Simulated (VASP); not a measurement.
Wanted: the native input for a VASP 6.6.1 run.

```
Task                   : single point
Functional             : PBE
Potentials or basis    : VASP PAW PBE potentials, release 64 (Nb_sv, Cr_pv, S)
Cutoff                 : 500 eV
k mesh                 : 7 × 7 × 7
Occupations            : methfessel-paxton, width 0.2443 eV
Spin                   : no spin polarisation
Dipole correction      : no
Further INCAR settings : ALGO = Normal; EDIFF = 1e-06; NBANDS = 40
```

The structure of NbCrS6 lies in POSCAR:

```
NbCrS6
1.0
    0.0000000000      6.6385990000      0.0000000000
    6.6385990000      0.0000000000      0.0000000000
    3.3193000000      3.3193000000     -5.0644450000
Nb Cr S
1 1 6
Direct
    0.0000000000      0.0000000000      0.0000000000
    0.5000000000      0.5000000000      0.0000000000
    0.2440000000      0.2440000000      0.0000000000
    0.2440000000      0.7560000000      0.0000000000
    0.7560000000      0.7560000000      0.0000000000
    0.7560000000      0.2440000000      0.0000000000
    0.2160000000      0.2160000000      0.5680000000
    0.7840000000      0.7840000000      0.4320000000
```

The input as run:

INCAR

```
PREC = Accurate
ENCUT = 500
EDIFF = 1E-6
ISMEAR = 1
SIGMA = 0.2443
LREAL = False
LASPH = True
NELM = 120
ALGO = Normal
ISIF = 2
LWAVE = False
LCHARG = False
GGA = PE
NBANDS = 40
GGA_COMPAT = False
```

KPOINTS

```
regular mesh
0
Gamma
  7 7 7
```

Potentials or basis: VASP PAW PBE potentials, release 64 (Nb_sv, Cr_pv, S).

The run is started by

```bash
$ cat potpaw_PBE.64/Nb_sv/POTCAR potpaw_PBE.64/Cr_pv/POTCAR potpaw_PBE.64/S/POTCAR > POTCAR
$ mpirun -np 1 vasp_std > vasp.out
```

It gave:

```
Pressure               : 1.1 GPa
Largest force          : 4.021 eV/Å
Band gap on the k mesh : zero (an odd number of electrons rules out a gap without spin polarisation)
```

Caveat: the stress differs along the axes, from -1 to 5 GPa; an odd number of electrons without spin polarisation forces a metal; a magnetic or distorted state may lie lower; the run has no spin polarisation.

Wall time 9.1 min on 1 thread of Intel Xeon 6975P-C, on a shared host, peak memory 0.54 GiB.
